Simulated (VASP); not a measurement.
# SnSe2 in VASP: notebook, part 2 of 2

VASP 6.6.1.

## 5. Single point, r2SCAN (strain -3.0%)

POSCAR reads:

```
SnSe2
1.0
    3.7201375206      0.0000000000      0.0000000000
   -1.8600687603      3.2217335984      0.0000000000
    0.0000000000      0.0000000000     30.0650267632
Sn Se
1 2
Direct
    0.0000000000      0.0000000000      0.2993511388
    0.3333333333      0.6666666667      0.3528865582
    0.6666666667      0.3333333333      0.2458157194
```

INCAR.step1 reads:

```
PREC = Accurate ; ENCUT = 520
ISMEAR = 0 ; SIGMA = 0.01
LREAL = F ; LASPH = T
NELM = 100 ; LDIPOL = T
IDIPOL = 3 ; DIPOL = 0.5 0.5 0.299
NBANDS = 20 ; GGA = PE
ALGO = Normal ; EDIFF = 1E-4
LWAVE = T ; LCHARG = F
```

INCAR.step2 reads:

```
PREC = Accurate ; ENCUT = 520
EDIFF = 1E-7 ; ISMEAR = 0
SIGMA = 0.01 ; LREAL = F
LASPH = T ; NELM = 100
ALGO = Normal ; ISIF = 2
LWAVE = F ; LCHARG = T
LDIPOL = T ; IDIPOL = 3
DIPOL = 0.5 0.5 0.299 ; METAGGA = R2SCAN
LMIXTAU = T ; LELF = T
LVHAR = T ; LVACPOTAV = T
NBANDS = 20 ; ISTART = 1
```

KPOINTS reads:

```
regular mesh
0
Gamma
  12 12 1
```

The run is started by

```bash
$ cat potpaw_PBE.64/Sn_d/POTCAR potpaw_PBE.64/Se/POTCAR > POTCAR
$ cp INCAR.step1 INCAR
$ mpirun -np 1 vasp_std > vasp.out
$ cp INCAR.step2 INCAR
$ mpirun -np 1 vasp_std > vasp.out
```

Run time: 8.7 min. Hardware: 1 thread of AMD EPYC 9R45 (Zen 5), shared host; peak memory 0.51 GiB.

The run converged. Its results:

```
Free energy                            : -54.5179 eV
Largest force                          : 0.020 eV/Å
Band gap on the k mesh                 : 1.00 eV (least direct gap 1.45 eV)
Ionisation potential of the upper face : 6.06 eV
```

Forces on the atoms (eV/Å):
```
Sn   0.000  0.000  0.000
Se   0.000  0.000  0.020
Se   0.000  0.000 -0.020
```

Levels at points of the mesh, in eV from the valence-band top:
| k point | band 9 | band 10 | band 11 | band 12 | band 13 | band 14 | band 15 | band 16 | band 17 | band 18 |
| --- | --- | --- | --- | --- | --- | --- | --- | --- | --- | --- |
| (0.00, 0.00, 0.00) | -1.61 | -0.47 | -0.47 | -0.05 | -0.05 | 2.28 | 3.87 | 5.19 | 5.19 | 6.01 |
| (0.50, 0.00, 0.00) | -4.94 | -2.73 | -2.40 | -1.04 | -0.45 | 1.00 | 4.56 | 5.58 | 5.87 | 6.24 |

Caveat: the cell differs from its parent crystal (strain -3.0%); the PAW data sets were made with another functional, which shifts forces and pressure a little; spin-orbit coupling is left out, which moves the levels of the heavy elements.

## 6. Single point, r2SCAN (strain -2.0%)

POSCAR reads:

```
SnSe2
1.0
    3.7584894538      0.0000000000      0.0000000000
   -1.8792447269      3.2549473468      0.0000000000
    0.0000000000      0.0000000000     30.0650267632
Sn Se
1 2
Direct
    0.0000000000      0.0000000000      0.2993511388
    0.3333333333      0.6666666667      0.3524903192
    0.6666666667      0.3333333333      0.2462119584
```

INCAR.step1 reads:

```
SYSTEM = SnSe2
PREC = Accurate ; ENCUT = 520
ISMEAR = 0 ; SIGMA = 0.01
LREAL = .FALSE. ; LASPH = .TRUE.
NELM = 80 ; LDIPOL = .TRUE.
IDIPOL = 3 ; DIPOL = 0.5 0.5 0.299
NBANDS = 20 ; GGA = PE
ALGO = Normal ; EDIFF = 1E-4
LWAVE = .TRUE. ; LCHARG = .FALSE.
```

INCAR.step2 reads:

```
SYSTEM = SnSe2
PREC = Accurate ; ENCUT = 520
EDIFF = 1E-6 ; ISMEAR = 0
SIGMA = 0.01 ; LREAL = .FALSE.
LASPH = .TRUE. ; NELM = 80
ALGO = Normal ; ISIF = 2
LWAVE = .FALSE. ; LCHARG = .FALSE.
LDIPOL = .TRUE. ; IDIPOL = 3
DIPOL = 0.5 0.5 0.299 ; METAGGA = R2SCAN
LMIXTAU = .TRUE. ; NBANDS = 20
ISTART = 1
```

KPOINTS reads:

```
regular mesh
0
G
  12 12 1
  0 0 0
```

Potentials or basis: VASP PAW PBE potentials, release 64 (Sn_d, Se).

The run is started by

```bash
$ cat potpaw_PBE.64/Sn_d/POTCAR potpaw_PBE.64/Se/POTCAR > POTCAR
$ cp INCAR.step1 INCAR
$ mpirun -np 1 vasp_std > vasp.out
$ cp INCAR.step2 INCAR
$ mpirun -np 1 vasp_std > vasp.out
```

OUTCAR:

```text
SYSTEM = SnSe2
   PREC = Accurate
   ENCUT = 520
   EDIFF = 1E-6
   ISMEAR = 0
   LREAL = .FALSE.
   LASPH = .TRUE.
   NELM = 80
   ISIF = 2
   METAGGA = R2SCAN
   ISTART = 1

 ion  position               nearest neighbor table
   1  0.000  0.000  0.299-   3 2.69   2 2.69   3 2.69   2 2.69   3 2.69   2 2.69
   2  0.333  0.667  0.352-   1 2.69   1 2.69   1 2.69
   3  0.667  0.333  0.246-   1 2.69   1 2.69   1 2.69

  LATTYP: Found a hexagonal cell.
 ALAT       =     3.7584894538
 C/A-ratio  =     7.9992313755

[... 632 lines left out ...]
  Direction    XX          YY          ZZ          XY          YZ          ZX
  --------------------------------------------------------------------------------------
  -------------------------------------------------------------------------------------
  Total        1.4706210      1.4706210      0.0371077      0.0000000      0.0000000      0.0000000
  in kB        6.4060813      6.4060813      0.1616425      0.0000000      0.0000000      0.0000000
  external PRESSURE =       4.3246017 kB  Pullay stress =       0.0000000 kB

 VOLUME and BASIS-vectors are now :
 -----------------------------------------------------------------------------
  energy-cutoff  :      520.00
  volume of cell :      367.81
      direct lattice vectors                 reciprocal lattice vectors
     3.758489454  0.000000000  0.000000000     0.266064336  0.153612316  0.000000000
    -1.879244727  3.254947347  0.000000000     0.000000000  0.307224632  0.000000000
     0.000000000  0.000000000 30.065026763     0.000000000  0.000000000  0.033261238

 POSITION                                       TOTAL-FORCE (eV/Angst)
 -----------------------------------------------------------------------------------
      0.00000      0.00000      9.00000         0.000000     -0.000000      0.000000
     -0.00000      2.16996     10.59763        -0.000000     -0.000000      0.018013
      1.87924      1.08498      7.40237         0.000000      0.000000     -0.018013
 -----------------------------------------------------------------------------------
    total drift:                               -0.000000      0.000000      0.000135

  FREE ENERGIE OF THE ION-ELECTRON SYSTEM (eV)
  ---------------------------------------------------
  free  energy   TOTEN  =       -54.5560376206 eV

  energy  without entropy=      -54.5560376206  energy(sigma->0) =      -54.55603762

 vacuum level on the upper side and lower side of the slab         2.096         2.096
```

OSZICAR.step1:

```text
N       E                     dE             d eps       ncg     rms          rms(c)
DAV:   1     0.180240037028E+03    0.18024E+03   -0.10429E+04   904   0.975E+02
DAV:   2     0.985132080395E+01   -0.17039E+03   -0.16521E+03   996   0.209E+02
DAV:   3    -0.114312015660E+02   -0.21283E+02   -0.21206E+02   960   0.862E+01
DAV:   4    -0.120617896585E+02   -0.63059E+00   -0.62937E+00  1008   0.177E+01
DAV:   5    -0.120761691481E+02   -0.14379E-01   -0.14379E-01  1100   0.277E+00    0.508E+00
DAV:   6    -0.118240900881E+02    0.25208E+00   -0.53134E-01  1172   0.750E+00    0.330E+00
DAV:   7    -0.118038909868E+02    0.20199E-01   -0.24749E-01   912   0.324E+00    0.493E-01
DAV:   8    -0.117989932479E+02    0.48977E-02   -0.28587E-02   976   0.169E+00    0.300E-01
DAV:   9    -0.117991479633E+02   -0.15472E-03   -0.27257E-03   900   0.318E-01    0.642E-02
DAV:  10    -0.117991115813E+02    0.36382E-04   -0.17819E-04   804   0.132E-01
   1 F= -.11799112E+02 E0= -.11799112E+02  d E =-.231932E-22
```

Wall time 7.3 min (1 thread of AMD EPYC 9R45 (Zen 5), shared host); peak memory 0.49 GiB.

What came out:

| Item | Value |
| --- | --- |
| Free energy | -54.5560 eV |
| Largest force | 0.018 eV/Å |
| Band gap on the k mesh | 1.06 eV (least direct gap 1.46 eV) |

Forces on the atoms (eV/Å):
```
Sn   0.000  0.000  0.000
Se   0.000  0.000  0.018
Se   0.000  0.000 -0.018
```

Levels at points of the mesh, in eV from the valence-band top:
```csv
k point,band 10,band 11,band 12,band 13,band 14,band 15,band 16,band 17
"(0.00, 0.00, 0.00)",-0.48,-0.48,-0.06,-0.06,2.21,3.80,5.15,5.15
"(0.50, 0.00, 0.00)",-2.57,-2.36,-0.90,-0.40,1.06,4.61,5.76,6.01
```

Caveat: the cell differs from its parent crystal (strain -2.0%); the PAW data sets were made with another functional, which shifts forces and pressure a little; spin-orbit coupling is left out, which moves the levels of the heavy elements.

## 7. The runs side by side

```tsv
level	cell	smearing	gap on the mesh (eV)	largest force (eV/Å)
r2SCAN	a = 3.989, b = 3.989, c = 30.065 Å, angles 90.0, 90.0, 120.0°, 3 atoms, strain +4.0%	gaussian 0.01 eV	1.25	0.02
PBE	a = 3.989, b = 3.989, c = 30.065 Å, angles 90.0, 90.0, 120.0°, 3 atoms, strain +4.0%	fermi-dirac 0.02 eV	0.97	0.28
r2SCAN	a = 3.682, b = 3.682, c = 30.065 Å, angles 90.0, 90.0, 120.0°, 3 atoms, strain -4.0%	gaussian 0.01 eV	0.94	0.02
r2SCAN	a = 3.720, b = 3.720, c = 30.065 Å, angles 90.0, 90.0, 120.0°, 3 atoms, strain -3.0%	gaussian 0.01 eV	1.00	0.02
r2SCAN	a = 3.758, b = 3.758, c = 30.065 Å, angles 90.0, 90.0, 120.0°, 3 atoms, strain -2.0%	gaussian 0.01 eV	1.06	0.02
```

Alike in all rows: task single point; potentials or basis VASP PAW PBE potentials, release 64 (Sn_d, Se); no spin polarisation; k mesh 12 × 12 × 1; cutoff (eV) 520.

Caveats: spin-orbit coupling is left out, which moves the levels of the heavy elements; the PAW data sets were made with another functional, which shifts forces and pressure a little (at least some runs).

Absolute energies hang on the potentials; compare differences alone.
